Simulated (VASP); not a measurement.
A run of VASP 6.6.1:

The input INCAR:

```
PREC = Accurate ; ENCUT = 520
EDIFF = 1E-6 ; ISMEAR = 0
SIGMA = 0.15 ; LREAL = False
LASPH = True ; NELM = 60
ALGO = Normal ; ISIF = 2
LWAVE = False ; LCHARG = False
GGA = PS ; NBANDS = 15
```

Contents of KPOINTS:

```
regular mesh
0
Gamma
  18 18 18
```

POSCAR

```
TaN
1.0
    0.0000000000      2.0428125000      2.1790000000
    2.3151875000      0.0000000000      2.1790000000
    2.3151875000      2.0428125000      0.0000000000
Ta N
1 1
Direct
    0.5000000000      0.5000000000      0.5000000000
    0.0000000000      0.0000000000      0.0000000000
```

Potentials or basis: VASP PAW PBE potentials, release 64 (Ta_pv, N).

Run with:

```console
$ cat potpaw_PBE.64/Ta_pv/POTCAR potpaw_PBE.64/N/POTCAR > POTCAR
$ mpirun -np 1 vasp_std > vasp.out
```

Hardware: 1 thread of Intel(R) Xeon(R) Platinum 8488C (Sapphire Rapids) (shared host).

How long does it take, and how much memory?

It took 2.3 min on 1 thread of Intel(R) Xeon(R) Platinum 8488C (Sapphire Rapids) (shared host), peak memory 0.37 GiB. Counts: scf iterations 13, k points 865.
